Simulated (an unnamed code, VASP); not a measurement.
**Two plane-wave programs on MnInCu**

```xyz
3
Lattice="3.5145 0.0000 0.0000 0.0000 3.5145 0.0000 0.0000 0.0000 4.3164" Properties=species:S:1:pos:R:3 pbc="T T T"
Mn    1.7573    1.7573    2.1582
In    0.0000    0.0000    0.0000
Cu    1.7573    1.7573    0.0000
```

Alike in both runs: task relaxation of cell and atoms; functional PBE; k mesh 6 × 6 × 4; occupations gaussian, width 0.1 eV; collinear spin.

|  | VASP | unnamed code |
| --- | --- | --- |
| version | VASP 6.6.1 | unnamed code |
| potentials or method | VASP PAW PBE potentials, release 64 (Mn_pv, In_d, Cu) | scalar-relativistic, plane waves, PAW |
| plane-wave cutoff (eV) | 600 | 420 |
| valence electrons in the cell | 37 | 47 |

|  | VASP | unnamed code | unnamed code less VASP |
| --- | --- | --- | --- |
| gap on the k mesh at the Fermi level, each at its own relaxed structure (eV) | none | none | - |
| net moment per atom (μB) | 1.48 | 1.48 | 0.000 |
| size of the moment on the site where the two differ most (μB) | 4.16 | 4.02 | -0.147 |
| relaxed volume (Å³/atom) | 22.13 | 22.04 | -0.087 |
| relaxed length of the cell vector where the two differ most in proportion (Å) | 4.914 | 4.904 | -0.0106 |

Site moments also hang on the region over which each program counts them. A gap of «none» marks a metal or a gap that the smearing closes. VASP's potentials hold 37 valence electrons a cell and the unnamed code's 47, so a difference there can come from the potentials and not from the codes.

The k mesh is coarse, so the values compare programs but aren't converged. Noted on VASP's run: the volume moved by over 15 %.

Time and hardware:

- unnamed code: 63 s of wall time on 1 thread of an Arm Neoverse V1, started by `dft run input.yaml --threads 1 --pin off --max-ram 2560MiB --backend cpu --events-out ev --progress --plain --runs-dir out`.

Each time is that of a single run on a shared host, so it is rough. The unnamed code's time covers its whole relaxation, of 8 steps. The unnamed code was a development build. These times show the scale of the cost.
